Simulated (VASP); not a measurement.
Here is a VASP 6.6.1 calculation.

INCAR

```
SYSTEM = Ni
ALGO = Fast
EDIFF = 1E-6
ENCUT = 520
GGA = PS
ISIF = 2
ISMEAR = 0
ISPIN = 2
LASPH = .True.
LCHARG = .False.
LMAXMIX = 4
LORBIT = 11
LREAL = .False.
LWAVE = .False.
MAGMOM = 2 2 2 2
NBANDS = 32
NELM = 150
PREC = Accurate
SIGMA = 0.1
```

Contents of KPOINTS:

```
k-points
0
Gamma
  8 8 4
  0 0 0
```

Contents of POSCAR:

```
Ni
1.0
    2.3194828477     -1.5330007243      0.0000000000
    2.3194828477      1.5330007243      0.0000000000
    0.0000000000      0.0000000000      6.2534920057
Ni
4
Direct
    0.8500000000      0.1500000000      0.1170000000
    0.6500000000      0.3500000000      0.6170000000
    0.1500000000      0.8500000000      0.8830000000
    0.3500000000      0.6500000000      0.3830000000
```

Potentials or basis: VASP PAW PBE potentials, release 64 (Ni).

Command:

```console
$ cat potpaw_PBE.64/Ni/POTCAR > POTCAR
$ mpirun -np 1 vasp_std > vasp.out
```

(1) Estimate the pressure.

(2) Estimate the site moments.

(3) Predict the net moment.

(4) Predict the largest force.

Answers

(1) 36.9 GPa.

(2) Ni +0.62 μB.

(3) 2.53 μB per cell.

(4) 10.385 eV/Å.

Caveat: atoms lie so close that the PAW spheres overlap strongly, which falsifies energies and pressures; the stress differs along the axes, from -32 to 106 GPa; the PAW data sets were made with another functional, which shifts forces and pressure a little.

Time and hardware: the PBEsol single point behind this (4 atoms in its input) took 4.9 min of wall time on one MPI rank of virtual AMD Turin. The host was shared, so the time is rough.
